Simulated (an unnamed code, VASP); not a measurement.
## InPd: VASP and the unnamed code over several settings

```xyz
2
Lattice="3.2051 0.0000 0.0000 0.0000 3.2051 0.0000 0.0000 0.0000 3.2051" Properties=species:S:1:pos:R:3 pbc="T T T"
In    0.0000    0.0000    0.0000
Pd    1.6025    1.6025    1.6025
```

Single points on this cell with VASP 6.6.1 and the unnamed code. Each row is one pair of runs. Alike in all rows: spin: off; smearing: fermi-dirac, width 0.05 eV; the unnamed code's potentials, cutoff: unnamed-code PAW, 420 eV.

| level | k mesh | VASP's potentials, cutoff | gap on the k mesh at the Fermi level (eV), VASP | gap on the k mesh at the Fermi level (eV), the unnamed code | pressure (GPa), VASP | pressure (GPa), the unnamed code |
| --- | --- | --- | --- | --- | --- | --- |
| HSE06 | 6 × 6 × 6 | VASP PAW PBE potentials, release 64 (In_d, Pd), 520 eV | none | none | 9.7 | 9.3 |
| PBE0 | 4 × 4 × 4 | VASP PAW PBE potentials, release 64 (In_d, Pd), 450 eV | none | ? | 9.1 | ? |
| PBE0 | 6 × 6 × 6 | VASP PAW PBE potentials, release 64 (In_d, Pd), 520 eV | none | none | 9.6 | 9.3 |

Question: Fill in what the unnamed code gave in row 2.

Answer: gap on the k mesh at the Fermi level (eV): none; pressure (GPa): 8.7.

VASP's potentials hold 23 valence electrons a cell and the unnamed code's 31, so a difference there can come from the potentials and not from the codes.

A gap of «none» marks a metal or a gap that the smearing closes.

The k mesh is coarse in some rows, so the values compare programs but aren't converged.

The unnamed code was a development build.
